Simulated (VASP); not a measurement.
# KCaCl3 (P4/mmm) in VASP: a series of runs

KCaCl3 is run at these levels: LDA; tasks: single point.

Everything below comes from runs of VASP 6.6.1. Logs are shortened: lines on timing, memory, paths and dates and some standing lists are left out, and cuts for length are marked.

## 1. The cell of the first run

It takes space group P4/mmm (No. 123, tetragonal). Conventional cell: a = 4.962 Å, b = 4.962 Å, c = 5.609 Å, α = 90.00°, β = 90.00°, γ = 90.00°. K (site symmetry 4/mmm) has 12 Cl at 3.51 to 3.74 Å and 8 Ca at 4.49 Å within 4.6 Å. Ca (site symmetry 4/mmm) has 6 Cl at 2.48 to 2.80 Å within 3.3 Å. Within 3.3 Å of Cl (site symmetry mmm) lie 2 Ca at 2.48 Å. Within 3.8 Å of Cl (site symmetry 4/mmm) lie 2 Ca at 2.80 Å and 4 K at 3.51 Å and 8 Cl at 3.74 Å.

## 2. Single point, LDA (strain -0.080 along x and y, +0.040 along z)

INCAR reads:

```
SYSTEM = KCaCl3
ALGO = Normal
EDIFF = 1E-6
ENCUT = 520
ISIF = 2
ISMEAR = 0
LASPH = .True.
LCHARG = .False.
LREAL = .False.
LWAVE = .False.
NBANDS = 28
NELM = 100
PREC = Accurate
SIGMA = 0.05
```

KPOINTS reads:

```
k-points
0
Gamma
  4 4 4
  0 0 0
```

POSCAR reads:

```
KCaCl3
1.0
    4.9620411600      0.0000000000      0.0000000000
    0.0000000000      4.9620411600      0.0000000000
    0.0000000000      0.0000000000      5.6092639200
K Ca Cl
1 1 3
Direct
    0.0000000000      0.0000000000      0.0000000000
    0.5000000000      0.5000000000      0.5000000000
    0.0000000000      0.5000000000      0.5000000000
    0.5000000000      0.0000000000      0.5000000000
    0.5000000000      0.5000000000      0.0000000000
```

Potentials or basis: VASP PAW LDA potentials, release 64 (K_sv, Ca_sv, Cl).

Run with:

```console
> cat potpaw_LDA.64/K_sv/POTCAR potpaw_LDA.64/Ca_sv/POTCAR potpaw_LDA.64/Cl/POTCAR > POTCAR
> mpirun -np 1 vasp_std > vasp.out
```

OUTCAR:

```text
SYSTEM = KCaCl3
   EDIFF = 1E-6
   ENCUT = 520
   ISIF = 2
   ISMEAR = 0
   LASPH = .True.
   LREAL = .False.
   NELM = 100
   PREC = Accurate

 ion  position               nearest neighbor table
   1  0.000  0.000  0.000-
   2  0.500  0.500  0.500-   3 2.48   4 2.48   4 2.48   3 2.48   5 2.80   5 2.80
   3  0.000  0.500  0.500-   2 2.48   2 2.48
   4  0.500  0.000  0.500-   2 2.48   2 2.48
   5  0.500  0.500  0.000-   2 2.80   2 2.80

  LATTYP: Found a simple tetragonal cell.
 ALAT       =     4.9620411600
 C/A-ratio  =     1.1304347826

  Lattice vectors:

 A1 = (   4.9620411600,   0.0000000000,   0.0000000000)
 A2 = (   0.0000000000,   4.9620411600,   0.0000000000)
 A3 = (   0.0000000000,   0.0000000000,   5.6092639200)

Analysis of symmetry for initial positions (statically):
=====================================================================
 Subroutine PRICEL returns:
 Original cell was already a primitive cell.

 Routine SETGRP: Setting up the symmetry group for a
 simple tetragonal supercell.

 Subroutine GETGRP returns: Found 16 space group operations
 (whereof 16 operations were pure point group operations)
 out of a pool of 16 trial point group operations.

The static configuration has the point symmetry D_4h.

Analysis of symmetry for dynamics (positions and initial velocities):
=====================================================================
 Subroutine PRICEL returns:
 Original cell was already a primitive cell.

 Routine SETGRP: Setting up the symmetry group for a
 simple tetragonal supercell.

 Subroutine GETGRP returns: Found 16 space group operations
 (whereof 16 operations were pure point group operations)
 out of a pool of 16 trial point group operations.

The dynamic configuration has the point symmetry D_4h.

 Subroutine INISYM returns: Found 16 space group operations
 (whereof 16 operations are pure point group operations),
 and found     1 'primitive' translations

----------------------------------------------------------------------------------------

                                     Primitive cell

  volume of cell :     138.1105

  direct lattice vectors                    reciprocal lattice vectors
     4.962041160  0.000000000  0.000000000     0.201529969  0.000000000  0.000000000
     0.000000000  4.962041160  0.000000000     0.000000000  0.201529969  0.000000000
     0.000000000  0.000000000  5.609263920     0.000000000  0.000000000  0.178276511

  length of vectors
     4.962041160  4.962041160  5.609263920     0.201529969  0.201529969  0.178276511

  position of ions in fractional coordinates (direct lattice)
     0.000000000  0.000000000  0.000000000
     0.500000000  0.500000000  0.500000000
     0.000000000  0.500000000  0.500000000
     0.500000000  0.000000000  0.500000000
     0.500000000  0.500000000  0.000000000

  ion indices of the primitive-cell ions
   primitive index   ion index
                 1           1
                 2           2
                 3           3
                 4           4
                 5           5

----------------------------------------------------------------------------------------

 KPOINTS: k-points

Automatic generation of k-mesh.
 Grid dimensions read from file:
 generate k-points for:    4    4    4

 Generating k-lattice:

  Cartesian coordinates                     Fractional coordinates (reciprocal lattice)
     0.050382492  0.000000000  0.000000000     0.250000000  0.000000000  0.000000000
     0.000000000  0.050382492  0.000000000     0.000000000  0.250000000  0.000000000
     0.000000000  0.000000000  0.044569128     0.000000000  0.000000000  0.250000000

  Length of vectors
     0.050382492  0.050382492  0.044569128

  Shift w.r.t. Gamma in fractional coordinates (k-lattice)
     0.000000000  0.000000000  0.000000000

 Subroutine IBZKPT returns following result:
 ===========================================

 Found     18 irreducible k-points:

 Following reciprocal coordinates:
            Coordinates               Weight
  0.000000  0.000000  0.000000      1.000000
  0.250000  0.000000  0.000000      4.000000
  0.500000  0.000000  0.000000      2.000000
  0.250000  0.250000  0.000000      4.000000
  0.500000  0.250000  0.000000      4.000000
  0.500000  0.500000  0.000000      1.000000
[... 10 lines left out ...]
  0.500000  0.250000  0.500000      4.000000
  0.500000  0.500000  0.500000      1.000000
   k-points           NKPTS =     18   k-points in BZ     NKDIM =     18   number of bands    NBANDS=     28
   number of dos      NEDOS =    301   number of ions     NIONS =      5
   total plane-waves  NPLWV =  67200
   dimension x,y,z NGX =    40 NGY =   40 NGZ =   42
   dimension x,y,z NGXF=    80 NGYF=   80 NGZF=   84
   ions per type =               1   1   3
   NGX,Y,Z   is equivalent  to a cutoff of  13.40, 13.40, 12.45 a.u.
   NGXF,Y,Z  is equivalent  to a cutoff of  26.80, 26.80, 24.90 a.u.
 SYSTEM =  KCaCl3
   PREC   = accura    normal or accurate (medium, high low for compatibility)
   ISTART =      0    job   : 0-new  1-cont  2-samecut
   ICHARG =      2    charge: 1-file 2-atom 10-const
   ISPIN  =      1    spin polarized calculation?
   LNONCOLLINEAR =      F non collinear calculations
   LSORBIT =      F    spin-orbit coupling
   LASPH  =      T    aspherical Exc in radial PAW
   ENCUT  =  520.0 eV  38.22 Ry    6.18 a.u.   9.23  9.23 10.43*2*pi/ulx,y,z
   NELM   =    100;   NELMIN=  2; NELMDL= -5     # of ELM steps
   EDIFF  = 0.1E-05   stopping-criterion for ELM
   LREAL  =      F    real-space projection
   EDIFFG = 0.1E-04   stopping-criterion for IOM
   NSW    =      0    number of steps for IOM
   IBRION =     -1    ionic relax: 0-MD 1-quasi-New 2-CG
   NFREE  =      0    steps in history (QN), initial steepest desc. (CG)
   ISIF   =      2    stress and relaxation
   ISYM   =      2    0-nonsym 1-usesym 2-fastsym
   POTIM  = 0.5000    time-step for ionic-motion
   TEBEG  =    0.0;   TEEND  =   0.0 temperature during run
   PSTRESS=    0.0 pullay stress
   NELECT =      40.0000    total number of electrons
   NUPDOWN=      -1.0000    fix difference up-down
   EMIN   =  10.00;   EMAX   =-10.00  energy-range for DOS
   EFERMI =   0.00;   METHOD = LEGACY
   ISMEAR =     0;   SIGMA  =   0.05  broadening in eV -4-tet -1-fermi 0-gaus
   EFERMI_NEDOS =   21; number of points for ismear=-14 and -15
   IALGO  =     38    algorithm
   IMIX   =      4    mixing-type and parameters
     AMIX     =   0.40;   BMIX     =  1.00
     AMIX_MAG =   1.60;   BMIX_MAG =  1.00
  volume/ion in A,a.u.               =      27.62       186.40
  Fermi-wavevector in a.u.,A,eV,Ry     =   1.083143  2.046844 15.962350  1.173200
  Thomas-Fermi vector in A             =   2.219202
   LORBIT       =      0    0 simple, 1 ext, 2 COOP (PROOUT), +10 PAW based schemes
   GGA     = CA    functional components
   LHFCALC =     F    Hartree Fock is set to
   AEXX    =    0.0000 exact exchange contribution
   IVDW    =     0    specifies the selected vdW correction
   LEPSILON=     F    determine dielectric tensor
   LRPA    =     F    only Hartree local field effects (RPA)
 non-spin polarized calculation
 Gauss-broadening in eV      SIGMA  =   0.05
  energy-cutoff  :      520.00
  volume of cell :      138.11
 maximum number of plane-waves:      3746
 NGX is ok and might be reduce to    40

 number of electron      39.9999982 magnetization

 Free energy of the ion-electron system (eV)
  ---------------------------------------------------
  ext. energy  EPLUGINS =         0.00000000
  ---------------------------------------------------
  free energy    TOTEN  =       -20.94824396 eV

  energy without entropy =      -20.94824396  energy(sigma->0) =      -20.94824396

 E-fermi :  -0.2551     XC(G=0):  -8.6038

 val. band max:       -0.4806162180   @ k =   0.5000   0.5000   0.5000
 cond. band min:       3.8987058620   @ k =   0.0000   0.0000   0.0000
 fundamental gap:      4.3793220800
 Fermi energy:        -0.2551329699

 k-point     1 :       0.0000    0.0000    0.0000
  band No.  band energies     occupation
      1     -37.7047      2.00000
      2     -28.4225      2.00000
      3     -19.2171      2.00000
      4     -19.2171      2.00000
      5     -19.0917      2.00000
      6     -13.8058      2.00000
[... 20 lines left out ...]
     27       6.4738      0.00000
     28       6.8915      0.00000

 k-point     2 :       0.2500    0.0000    0.0000
  band No.  band energies     occupation
      1     -37.7042      2.00000
      2     -28.4222      2.00000
      3     -19.2891      2.00000
      4     -19.2162      2.00000
      5     -19.0908      2.00000
      6     -13.6803      2.00000
[... 20 lines left out ...]
     27       6.8828      0.00000
     28       7.2433      0.00000

 k-point     3 :       0.5000    0.0000    0.0000
  band No.  band energies     occupation
      1     -37.7036      2.00000
      2     -28.4218      2.00000
      3     -19.3577      2.00000
      4     -19.2154      2.00000
      5     -19.0899      2.00000
      6     -13.6117      2.00000
[... 20 lines left out ...]
     27       7.4023      0.00000
     28       7.6308      0.00000

 k-point     4 :       0.2500    0.2500    0.0000
  band No.  band energies     occupation
      1     -37.7036      2.00000
      2     -28.4218      2.00000
      3     -19.2887      2.00000
      4     -19.2875      2.00000
      5     -19.0900      2.00000
      6     -13.4963      2.00000
[... 20 lines left out ...]
     27       7.3750      0.00000
     28       8.2570      0.00000

 k-point     5 :       0.5000    0.2500    0.0000
  band No.  band energies     occupation
      1     -37.7030      2.00000
      2     -28.4215      2.00000
      3     -19.3566      2.00000
      4     -19.2871      2.00000
      5     -19.0891      2.00000
      6     -13.3862      2.00000
[... 20 lines left out ...]
     27       7.7577      0.00000
     28       7.9953      0.00000

 k-point     6 :       0.5000    0.5000    0.0000
  band No.  band energies     occupation
      1     -37.7025      2.00000
      2     -28.4211      2.00000
      3     -19.3555      2.00000
      4     -19.3555      2.00000
      5     -19.0882      2.00000
      6     -13.1539      2.00000
[... 277 lines left out ...]
      5     -19.1175      2.00000
      6     -13.5412      2.00000
[... 20 lines left out ...]
     27       7.3832      0.00000
     28       7.5016      0.00000

 k-point    16 :       0.2500    0.2500    0.5000
  band No.  band energies     occupation
      1     -37.7035      2.00000
      2     -28.4217      2.00000
      3     -19.2884      2.00000
      4     -19.2871      2.00000
      5     -19.1174      2.00000
      6     -13.4340      2.00000
[... 20 lines left out ...]
     27       7.7687      0.00000
     28       7.8394      0.00000

 k-point    17 :       0.5000    0.2500    0.5000
  band No.  band energies     occupation
      1     -37.7029      2.00000
      2     -28.4213      2.00000
      3     -19.3562      2.00000
      4     -19.2867      2.00000
      5     -19.1165      2.00000
      6     -13.3047      2.00000
[... 20 lines left out ...]
     27       7.4553      0.00000
     28       8.2905      0.00000

 k-point    18 :       0.5000    0.5000    0.5000
  band No.  band energies     occupation
      1     -37.7023      2.00000
      2     -28.4210      2.00000
      3     -19.3550      2.00000
      4     -19.3550      2.00000
      5     -19.1155      2.00000
      6     -13.0594      2.00000
[... 20 lines left out ...]
     27       7.5743      0.00000
     28       8.8021      0.00000

------------------------ aborting loop because EDIFF is reached ----------------------------------------

  FORCE on cell =-STRESS in cart. coord.  units (eV):
  Direction    XX          YY          ZZ          XY          YZ          ZX
  --------------------------------------------------------------------------------------
  -------------------------------------------------------------------------------------
  Total        3.7753543      3.7753543     -2.8137192      0.0000000     -0.0000000      0.0000000
  in kB       43.7967314     43.7967314    -32.6410958      0.0000000     -0.0000000      0.0000000
  external PRESSURE =      18.3174556 kB  Pullay stress =       0.0000000 kB

 VOLUME and BASIS-vectors are now :
 -----------------------------------------------------------------------------
  energy-cutoff  :      520.00
  volume of cell :      138.11
      direct lattice vectors                 reciprocal lattice vectors
     4.962041160  0.000000000  0.000000000     0.201529969  0.000000000  0.000000000
     0.000000000  4.962041160  0.000000000     0.000000000  0.201529969  0.000000000
     0.000000000  0.000000000  5.609263920     0.000000000  0.000000000  0.178276511

 POSITION                                       TOTAL-FORCE (eV/Angst)
 -----------------------------------------------------------------------------------
      0.00000      0.00000      0.00000         0.000000      0.000000      0.000000
      2.48102      2.48102      2.80463         0.000000      0.000000      0.000000
      0.00000      2.48102      2.80463         0.000000      0.000000      0.000000
      2.48102      0.00000      2.80463         0.000000      0.000000      0.000000
      2.48102      2.48102      0.00000         0.000000      0.000000      0.000000
 -----------------------------------------------------------------------------------
    total drift:                                0.000000      0.000000     -0.000000

  FREE ENERGIE OF THE ION-ELECTRON SYSTEM (eV)
  ---------------------------------------------------
  free  energy   TOTEN  =       -20.9482439582 eV

  energy  without entropy=      -20.9482439582  energy(sigma->0) =      -20.94824396
```

It took 23 s on 1 thread of Intel Xeon 8481C, shared host; peak memory 0.24 GiB.

What came out:

* Free energy: -20.9482 eV
* Pressure: 1.8 GPa
* Band gap on the k mesh: 4.38 eV (least direct gap 4.76 eV)

Stress tensor (GPa, compression positive):
```
 4.38  0.00  0.00
 0.00  4.38  0.00
 0.00  0.00 -3.26
```

Caveat: the cell differs from its parent crystal (strain -0.080 along x and y, +0.040 along z); the stress differs along the axes, from -3 to 4 GPa.

## 3. Single point, LDA (strain -0.080 along x and y, +0.000 along z)

INCAR reads:

```
SYSTEM = KCaCl3
PREC     = Accurate       ! precision mode
ENCUT    = 520            ! plane-wave cutoff, eV
EDIFF    = 1E-6           ! SCF threshold, eV
ISMEAR   = 0              ! smearing method
SIGMA    = 0.05           ! smearing width, eV
LREAL    = .False.        ! projectors in reciprocal space
LASPH    = .True.         ! aspherical terms in the spheres
NELM     = 80             ! most SCF steps
ALGO     = Normal         ! electronic algorithm
ISIF     = 2              ! what is computed and relaxed
LWAVE    = .False.        ! write WAVECAR
LCHARG   = .False.        ! write CHGCAR
GGA      = CA             ! functional
NBANDS   = 28             ! bands
```

KPOINTS reads:

```
regular mesh
0
Gamma
  4 4 4
  0 0 0
```

POSCAR, as its differences from that of step 2:

```diff
@@ -4,3 +4,3 @@
     0.0000000000      4.9620411600      0.0000000000
-    0.0000000000      0.0000000000      5.6092639200
+    0.0000000000      0.0000000000      5.3935230000
 K Ca Cl
```

Potentials or basis: VASP PAW LDA potentials, release 64 (K_sv, Ca_sv, Cl).

Run with:

```console
> cat potpaw_LDA.64/K_sv/POTCAR potpaw_LDA.64/Ca_sv/POTCAR potpaw_LDA.64/Cl/POTCAR > POTCAR
> mpirun -np 1 vasp_std > vasp.out
```

It took 29 s on 1 thread of Intel Xeon 8481C, shared host; peak memory 0.24 GiB.

Results (log left out):

- Free energy: -21.0268 eV
- Pressure: 2.8 GPa
- Band gap on the k mesh: 4.54 eV (least direct gap 4.88 eV)

Stress tensor (GPa, compression positive):
```
 4.95  0.00  0.00
 0.00  4.95  0.00
 0.00  0.00 -1.42
```

Levels at points of the mesh, in eV from the valence-band top:
```
           k point  band 16  band 17  band 18  band 19  band 20  band 21  band 22  band 23  band 24  band 25
(0.00, 0.00, 0.00)    -0.79    -0.79    -0.43    -0.34    -0.34     4.54     5.22     5.22     5.22     6.45
(0.50, 0.00, 0.00)    -1.44    -1.36    -1.07    -0.57    -0.56     5.51     6.51     6.74     6.95     7.03
(0.50, 0.50, 0.00)    -1.47    -1.30    -1.15    -1.15    -0.01     7.11     7.14     7.14     7.52     8.05
(0.00, 0.00, 0.50)    -1.10    -1.10    -1.03    -0.44    -0.44     5.36     6.36     6.43     6.43     6.82
(0.50, 0.00, 0.50)    -1.28    -1.28    -1.21    -1.16    -0.24     6.55     7.00     7.37     7.79     7.96
(0.50, 0.50, 0.50)    -1.98    -1.66    -0.21    -0.21     0.00     5.99     7.11     7.11     7.29     7.93
```

Caveat: the cell differs from its parent crystal (strain -0.080 along x and y, +0.000 along z); the stress differs along the axes, from -1 to 5 GPa.
